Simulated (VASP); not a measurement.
# NbRu (P4/mmm) in VASP: further runs

Runs on NbRu. Level: LDA. Tasks: single point.

Everything below comes from runs of VASP 6.6.1. Logs are shortened: lines on timing, memory, paths and dates and some standing lists are left out, and cuts for length are marked.

## 1. The cell of the first run

Symmetry: P4/mmm, No. 123, tetragonal system. Conventional cell: a = 3.004 Å, b = 3.004 Å, c = 3.365 Å, α = 90.00°, β = 90.00°, γ = 90.00°. Within 3.6 Å of Nb (site symmetry 4/mmm) lie 8 Ru at 2.71 Å and 6 Nb at 3.00 to 3.36 Å. Ru (site symmetry 4/mmm) has 8 Nb at 2.71 Å and 6 Ru at 3.00 to 3.36 Å within 3.6 Å.

## 2. Single point, LDA

The input, INCAR:

```
PREC = Accurate ; ENCUT = 500
EDIFF = 1E-6 ; ISMEAR = 0
SIGMA = 0.1 ; LREAL = F
LASPH = T ; NELM = 120
ALGO = Normal ; ISIF = 2
LWAVE = F ; LCHARG = F
GGA = CA ; NBANDS = 20
GGA_COMPAT = F
```

The input, KPOINTS:

```
regular mesh
0
Gamma
  14 14 12
```

The input, POSCAR:

```
NbRu
1.0
    3.0044259248      0.0000000000      0.0000000000
    0.0000000000      3.0044259248      0.0000000000
    0.0000000000      0.0000000000      3.3649518994
Nb Ru
1 1
Direct
    0.0000000000      0.0000000000      0.0000000000
    0.5000000000      0.5000000000      0.5000000000
```

Potentials or basis: VASP PAW LDA potentials, release 64 (Nb_sv, Ru_pv).

On the command line:

```
$ cat potpaw_LDA.64/Nb_sv/POTCAR potpaw_LDA.64/Ru_pv/POTCAR > POTCAR
$ mpirun -np 1 vasp_std > vasp.out
```

OUTCAR:

```text
PREC = Accurate
   ENCUT = 500
   EDIFF = 1E-6
   ISMEAR = 0
   LREAL = F
   LASPH = T
   NELM = 120
   ISIF = 2
   GGA = CA

 ion  position               nearest neighbor table
   1  0.000  0.000  0.000-   2 2.71   2 2.71   2 2.71   2 2.71   2 2.71   2 2.71   2 2.71   2 2.71

   2  0.500  0.500  0.500-   1 2.71   1 2.71   1 2.71   1 2.71   1 2.71   1 2.71   1 2.71   1 2.71

  LATTYP: Found a simple tetragonal cell.
 ALAT       =     3.0044259248
 C/A-ratio  =     1.1199982904

  Lattice vectors:

 A1 = (   3.0044259248,   0.0000000000,   0.0000000000)
 A2 = (   0.0000000000,   3.0044259248,   0.0000000000)
 A3 = (   0.0000000000,   0.0000000000,   3.3649518994)

Analysis of symmetry for initial positions (statically):
=====================================================================
 Subroutine PRICEL returns:
 Original cell was already a primitive cell.

 Routine SETGRP: Setting up the symmetry group for a
 simple tetragonal supercell.

 Subroutine GETGRP returns: Found 16 space group operations
 (whereof 16 operations were pure point group operations)
 out of a pool of 16 trial point group operations.

The static configuration has the point symmetry D_4h.

Analysis of symmetry for dynamics (positions and initial velocities):
=====================================================================
 Subroutine PRICEL returns:
 Original cell was already a primitive cell.

 Routine SETGRP: Setting up the symmetry group for a
 simple tetragonal supercell.

 Subroutine GETGRP returns: Found 16 space group operations
 (whereof 16 operations were pure point group operations)
 out of a pool of 16 trial point group operations.

The dynamic configuration has the point symmetry D_4h.

 Subroutine INISYM returns: Found 16 space group operations
 (whereof 16 operations are pure point group operations),
 and found     1 'primitive' translations

----------------------------------------------------------------------------------------

                                     Primitive cell

  volume of cell :      30.3740

  direct lattice vectors                    reciprocal lattice vectors
     3.004425925  0.000000000  0.000000000     0.332842288  0.000000000  0.000000000
     0.000000000  3.004425925  0.000000000     0.000000000  0.332842288  0.000000000
     0.000000000  0.000000000  3.364951899     0.000000000  0.000000000  0.297181068

  length of vectors
     3.004425925  3.004425925  3.364951899     0.332842288  0.332842288  0.297181068

  position of ions in fractional coordinates (direct lattice)
     0.000000000  0.000000000  0.000000000
     0.500000000  0.500000000  0.500000000

  ion indices of the primitive-cell ions
   primitive index   ion index
                 1           1
                 2           2

----------------------------------------------------------------------------------------

 KPOINTS: regular mesh

Automatic generation of k-mesh.
 Grid dimensions read from file:
 generate k-points for:   14   14   12

 Generating k-lattice:

  Cartesian coordinates                     Fractional coordinates (reciprocal lattice)
     0.023774449  0.000000000  0.000000000     0.071428571  0.000000000  0.000000000
     0.000000000  0.023774449  0.000000000     0.000000000  0.071428571  0.000000000
     0.000000000  0.000000000  0.024765089     0.000000000  0.000000000  0.083333333

  Length of vectors
     0.023774449  0.023774449  0.024765089

  Shift w.r.t. Gamma in fractional coordinates (k-lattice)
     0.000000000  0.000000000  0.000000000

 Subroutine IBZKPT returns following result:
 ===========================================

 Found    252 irreducible k-points:

 Following reciprocal coordinates:
            Coordinates               Weight
  0.000000  0.000000  0.000000      1.000000
  0.071429  0.000000  0.000000      4.000000
  0.142857  0.000000  0.000000      4.000000
  0.214286  0.000000  0.000000      4.000000
  0.285714  0.000000  0.000000      4.000000
  0.357143  0.000000  0.000000      4.000000
[... 16 lines left out ...]
  0.285714  0.214286  0.000000      8.000000
  0.357143  0.214286  0.000000      8.000000
 [... further k-points ...]
   k-points           NKPTS =    252   k-points in BZ     NKDIM =    252   number of bands    NBANDS=     20
   number of dos      NEDOS =    301   number of ions     NIONS =      2
   total plane-waves  NPLWV =  16128
   dimension x,y,z NGX =    24 NGY =   24 NGZ =   28
   dimension x,y,z NGXF=    48 NGYF=   48 NGZF=   56
   ions per type =               1   1
   NGX,Y,Z   is equivalent  to a cutoff of  13.28, 13.28, 13.83 a.u.
   NGXF,Y,Z  is equivalent  to a cutoff of  26.56, 26.56, 27.67 a.u.
 SYSTEM =  unknown system
   PREC   = accura    normal or accurate (medium, high low for compatibility)
   ISTART =      0    job   : 0-new  1-cont  2-samecut
   ICHARG =      2    charge: 1-file 2-atom 10-const
   ISPIN  =      1    spin polarized calculation?
   LNONCOLLINEAR =      F non collinear calculations
   LSORBIT =      F    spin-orbit coupling
   LASPH  =      T    aspherical Exc in radial PAW
   ENCUT  =  500.0 eV  36.75 Ry    6.06 a.u.   5.48  5.48  6.14*2*pi/ulx,y,z
   NELM   =    120;   NELMIN=  2; NELMDL= -5     # of ELM steps
   EDIFF  = 0.1E-05   stopping-criterion for ELM
   LREAL  =      F    real-space projection
   EDIFFG = 0.1E-04   stopping-criterion for IOM
   NSW    =      0    number of steps for IOM
   IBRION =     -1    ionic relax: 0-MD 1-quasi-New 2-CG
   NFREE  =      0    steps in history (QN), initial steepest desc. (CG)
   ISIF   =      2    stress and relaxation
   ISYM   =      2    0-nonsym 1-usesym 2-fastsym
   POTIM  = 0.5000    time-step for ionic-motion
   TEBEG  =    0.0;   TEEND  =   0.0 temperature during run
   PSTRESS=    0.0 pullay stress
   NELECT =      27.0000    total number of electrons
   NUPDOWN=      -1.0000    fix difference up-down
   EMIN   =  10.00;   EMAX   =-10.00  energy-range for DOS
   EFERMI =   0.00;   METHOD = LEGACY
   ISMEAR =     0;   SIGMA  =   0.10  broadening in eV -4-tet -1-fermi 0-gaus
   EFERMI_NEDOS =   21; number of points for ismear=-14 and -15
   IALGO  =     38    algorithm
   IMIX   =      4    mixing-type and parameters
     AMIX     =   0.40;   BMIX     =  1.00
     AMIX_MAG =   1.60;   BMIX_MAG =  1.00
  volume/ion in A,a.u.               =      15.19       102.49
  Fermi-wavevector in a.u.,A,eV,Ry     =   1.574087  2.974594 33.711844  2.477751
  Thomas-Fermi vector in A             =   2.675274
   LORBIT       =      0    0 simple, 1 ext, 2 COOP (PROOUT), +10 PAW based schemes
   GGA     = CA    functional components
   LHFCALC =     F    Hartree Fock is set to
   AEXX    =    0.0000 exact exchange contribution
   IVDW    =     0    specifies the selected vdW correction
   LEPSILON=     F    determine dielectric tensor
   LRPA    =     F    only Hartree local field effects (RPA)
 non-spin polarized calculation
 Gauss-broadening in eV      SIGMA  =   0.10
  energy-cutoff  :      500.00
  volume of cell :       30.37
 maximum number of plane-waves:       805
 NGX is ok and might be reduce to    24

 number of electron      27.0000000 magnetization

 Free energy of the ion-electron system (eV)
  ---------------------------------------------------
  ext. energy  EPLUGINS =         0.00000000
  ---------------------------------------------------
  free energy    TOTEN  =       -22.28613848 eV

  energy without entropy =      -22.27456858  energy(sigma->0) =      -22.28035353

 E-fermi :  12.8823     XC(G=0): -13.6676

 val. band max:       12.8748616447   @ k =   0.5000   0.0714   0.2500
 cond. band min:      12.8829653912   @ k =   0.1429   0.1429   0.2500
 fundamental gap:      0.0081037465
 Fermi energy:        12.8822797839

 k-point     1 :       0.0000    0.0000    0.0000
  band No.  band energies     occupation
      1     -42.1303      2.00000
      2     -29.8146      2.00000
      3     -29.7306      2.00000
      4     -29.7306      2.00000
      5     -18.2434      2.00000
      6     -18.0532      2.00000
[... 12 lines left out ...]
     19      19.9379      0.00000
     20      22.8958      0.00000

 k-point     2 :       0.0714    0.0000    0.0000
  band No.  band energies     occupation
      1     -42.1275      2.00000
      2     -29.8131      2.00000
      3     -29.7393      2.00000
      4     -29.7294      2.00000
      5     -18.2428      2.00000
      6     -18.0876      2.00000
[... 12 lines left out ...]
     19      20.6103      0.00000
     20      22.5200      0.00000

 k-point     3 :       0.1429    0.0000    0.0000
  band No.  band energies     occupation
      1     -42.1198      2.00000
      2     -29.8087      2.00000
      3     -29.7635      2.00000
      4     -29.7261      2.00000
      5     -18.2411      2.00000
      6     -18.1831      2.00000
[... 12 lines left out ...]
     19      21.5913      0.00000
     20      21.9885      0.00000

 k-point     4 :       0.2143    0.0000    0.0000
  band No.  band energies     occupation
      1     -42.1085      2.00000
      2     -29.8024      2.00000
      3     -29.7984      2.00000
      4     -29.7214      2.00000
      5     -18.3188      2.00000
      6     -18.2387      2.00000
[... 12 lines left out ...]
     19      20.4568      0.00000
     20      23.5890      0.00000

 k-point     5 :       0.2857    0.0000    0.0000
  band No.  band energies     occupation
      1     -42.0960      2.00000
      2     -29.8368      2.00000
      3     -29.7954      2.00000
      4     -29.7162      2.00000
      5     -18.4665      2.00000
      6     -18.2361      2.00000
[... 12 lines left out ...]
     19      19.4006      0.00000
     20      23.1611      0.00000

 k-point     6 :       0.3571    0.0000    0.0000
  band No.  band energies     occupation
      1     -42.0847      2.00000
      2     -29.8712      2.00000
      3     -29.7891      2.00000
      4     -29.7114      2.00000
      5     -18.5970      2.00000
      6     -18.2338      2.00000
[... 12 lines left out ...]
     19      18.6779      0.00000
     20      23.1611      0.00000

 k-point     7 :       0.4286    0.0000    0.0000
  band No.  band energies     occupation
      1     -42.0768      2.00000
      2     -29.8949      2.00000
      3     -29.7848      2.00000
      4     -29.7082      2.00000
      5     -18.6859      2.00000
      6     -18.2322      2.00000
[... 12 lines left out ...]
     19      18.4320      0.00000
     20      23.1608      0.00000
[... 277 lines left out ...]
 k-point    20 :       0.4286    0.1429    0.0000
  band No.  band energies     occupation
      1     -42.0644      2.00000
      2     -29.8964      2.00000
      3     -29.7808      2.00000
      4     -29.7472      2.00000
      5     -18.6604      2.00000
      6     -18.2183      2.00000
[... 12 lines left out ...]
     19      18.5879      0.00000
     20      23.1607      0.00000

 k-point    21 :       0.5000    0.1429    0.0000
  band No.  band energies     occupation
      1     -42.0615      2.00000
      2     -29.9051      2.00000
      3     -29.7793      2.00000
      4     -29.7464      2.00000
      5     -18.6908      2.00000
      6     -18.2171      2.00000
[... 12 lines left out ...]
     19      18.4125      0.00000
     20      23.1607      0.00000

 k-point    22 :       0.2143    0.2143    0.0000
  band No.  band energies     occupation
      1     -42.0852      2.00000
      2     -29.8019      2.00000
      3     -29.7919      2.00000
      4     -29.7867      2.00000
      5     -18.3151      2.00000
      6     -18.2641      2.00000
[... 12 lines left out ...]
     19      21.7433      0.00000
     20      23.7669      0.00000

 k-point    23 :       0.2857    0.2143    0.0000
  band No.  band energies     occupation
      1     -42.0717      2.00000
      2     -29.8369      2.00000
      3     -29.7907      2.00000
      4     -29.7858      2.00000
      5     -18.4317      2.00000
      6     -18.2689      2.00000
[... 12 lines left out ...]
     19      20.7703      0.00000
     20      23.1771      0.00000

 k-point    24 :       0.3571    0.2143    0.0000
  band No.  band energies     occupation
      1     -42.0596      2.00000
      2     -29.8730      2.00000
      3     -29.7895      2.00000
      4     -29.7803      2.00000
      5     -18.5511      2.00000
      6     -18.2565      2.00000
[... 12 lines left out ...]
     19      19.5951      0.00000
     20      23.1605      0.00000

 [... further k-points ...]

------------------------ aborting loop because EDIFF is reached ----------------------------------------

  FORCE on cell =-STRESS in cart. coord.  units (eV):
  Direction    XX          YY          ZZ          XY          YZ          ZX
  --------------------------------------------------------------------------------------
  -------------------------------------------------------------------------------------
  Total        0.0636602      0.0636602      0.0534482      0.0000000      0.0000000     -0.0000000
  in kB        3.3579705      3.3579705      2.8193025      0.0000000      0.0000000     -0.0000000
  external PRESSURE =       3.1784145 kB  Pullay stress =       0.0000000 kB

 VOLUME and BASIS-vectors are now :
 -----------------------------------------------------------------------------
  energy-cutoff  :      500.00
  volume of cell :       30.37
      direct lattice vectors                 reciprocal lattice vectors
     3.004425925  0.000000000  0.000000000     0.332842288  0.000000000  0.000000000
     0.000000000  3.004425925  0.000000000     0.000000000  0.332842288  0.000000000
     0.000000000  0.000000000  3.364951899     0.000000000  0.000000000  0.297181068

 POSITION                                       TOTAL-FORCE (eV/Angst)
 -----------------------------------------------------------------------------------
      0.00000      0.00000      0.00000         0.000000      0.000000      0.000000
      1.50221      1.50221      1.68248         0.000000      0.000000      0.000000
 -----------------------------------------------------------------------------------
    total drift:                                0.000000      0.000000     -0.000000

  FREE ENERGIE OF THE ION-ELECTRON SYSTEM (eV)
  ---------------------------------------------------
  free  energy   TOTEN  =       -22.2861384847 eV

  energy  without entropy=      -22.2745685841  energy(sigma->0) =      -22.28035353
```

Wall time 100 s (1 thread of Intel Xeon (Emerald Rapids), shared host); peak memory 0.25 GiB.

What came out:

| Quantity | Value |
| --- | --- |
| Free energy | -22.2861 eV |
| Pressure | 0.3 GPa |
| Band gap on the k mesh | zero (an odd number of electrons rules out a gap without spin polarisation) |

## 3. Single point, LDA

The input, INCAR:

```
PREC     = Accurate       # precision mode
ENCUT    = 500            # plane-wave cutoff, eV
EDIFF    = 1E-6           # SCF threshold, eV
ISMEAR   = 0              # smearing method
SIGMA    = 0.1            # smearing width, eV
LREAL    = False          # projectors in reciprocal space
LASPH    = True           # aspherical terms in the spheres
NELM     = 120            # most SCF steps
ALGO     = Normal         # electronic algorithm
ISIF     = 2              # what is computed and relaxed
LWAVE    = False          # write WAVECAR
LCHARG   = True           # write CHGCAR
GGA      = CA             # functional
LELF     = True           # ELF
LVHAR    = True         
NBANDS   = 20             # bands
GGA_COMPAT= False
```

The input, KPOINTS:

```
Automatic mesh
0
Gamma
  6 6 6
```

The input, POSCAR:

```
NbRu
1.0
    3.0000000000      0.0000000000      0.0000000000
    0.0000000000      3.0000000000      0.0000000000
    0.0000000000      0.0000000000      3.3800000000
Nb Ru
1 1
Direct
    0.0000000000      0.0000000000      0.0000000000
    0.5000000000      0.5000000000      0.5000000000
```

Potentials or basis: VASP PAW LDA potentials, release 64 (Nb_sv, Ru_pv).

On the command line:

```
$ cat potpaw_LDA.64/Nb_sv/POTCAR potpaw_LDA.64/Ru_pv/POTCAR > POTCAR
$ mpirun -np 1 vasp_std > vasp.out
```

Wall time 22 s (1 thread of AMD EPYC (Zen 3), shared host); peak memory 0.12 GiB.

Results (log left out):

- Free energy: -22.2809 eV
- Pressure: -0.2 GPa
- Band gap on the k mesh: zero (an odd number of electrons rules out a gap without spin polarisation)

Stress tensor (GPa, compression positive):
```
 0.27  0.00  0.00
 0.00  0.27  0.00
 0.00  0.00 -1.04
```

Levels at points of the mesh, in eV from the Fermi level:
```tsv
k point	band 12	band 13	band 14	band 15	band 16	band 17
(0.00, 0.00, 0.00)	-2.38	-1.36	0.22	1.71	3.83	4.05
(0.50, 0.00, 0.00)	-2.13	-1.85	-1.14	-0.92	0.24	1.97
(0.50, 0.50, 0.00)	0.49	1.28	2.18	2.18	2.88	4.40
(0.00, 0.00, 0.50)	-1.66	-1.66	-0.66	0.17	0.62	0.62
(0.50, 0.00, 0.50)	-0.93	0.72	0.77	1.21	1.38	3.69
(0.50, 0.50, 0.50)	-2.53	-2.53	-0.31	0.52	3.20	4.46
```

The gap in the log of VASP goes by the Fermi energy; the results here count the filled bands.